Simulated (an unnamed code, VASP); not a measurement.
## One calculation of MoS2, two programs

```
S Mo
1.0
     3.12173    0.00000    0.00000
    -1.56086    2.70349    0.00000
     0.00000    0.00000   66.37960
S Mo
8 4
Cartesian
  0.0000 1.8023 20.6828
  0.0000 1.8023 23.7895
  1.5609 0.9012 26.7159
  1.5609 0.9012 29.8246
  0.0000 1.8023 32.7550
  0.0000 1.8023 35.8637
  1.5609 0.9012 38.7901
  1.5609 0.9012 41.8968
  1.5609 0.9012 22.2346
  0.0000 1.8023 28.2703
  1.5609 0.9012 34.3093
  0.0000 1.8023 40.3450
```

Alike in both runs: functional LDA; k mesh 12 × 12 × 1; occupations gaussian, width 0.02 eV; no spin polarisation.

The unnamed code relaxed the structure, and its values are those at the end. VASP's run is a single point on that final structure, the one shown.

```csv
,VASP,unnamed code
version,VASP 6.6.1,unnamed code
potentials or method,"VASP PAW LDA potentials, release 64 (S, Mo_sv)","plane-wave PAW, scalar-relativistic"
plane-wave cutoff (eV),400,420
valence electrons in the cell,104,104
```

|  | VASP | unnamed code | unnamed code less VASP |
| --- | --- | --- | --- |
| gap on the k mesh at the Fermi level (eV) | 0.88 | 0.87 | -0.010 |
| rms of the force components (eV/Å) | 0.007 | 0.000 | -0.0069 |

The unnamed code warns that its potentials were made for another functional, while VASP's fit it. LDA's correlation is that of Perdew and Zunger in VASP and of Perdew and Wang (1992) in the unnamed code. The unnamed code's warnings: slab cell height set.

Cost of the runs:

- unnamed code: 144 s of wall time on 8 threads of an Intel Xeon at 2.5 GHz (Skylake/Cascade Lake), started by `dft run input.yaml --threads 8 --pin off --max-ram 30720MiB --backend cpu --events-out ev --progress --plain --runs-dir out`.

Each run was timed once on a host shared with other jobs, which can slow it. The unnamed code's time covers its whole relaxation, of 10 steps. The unnamed code was a development build.
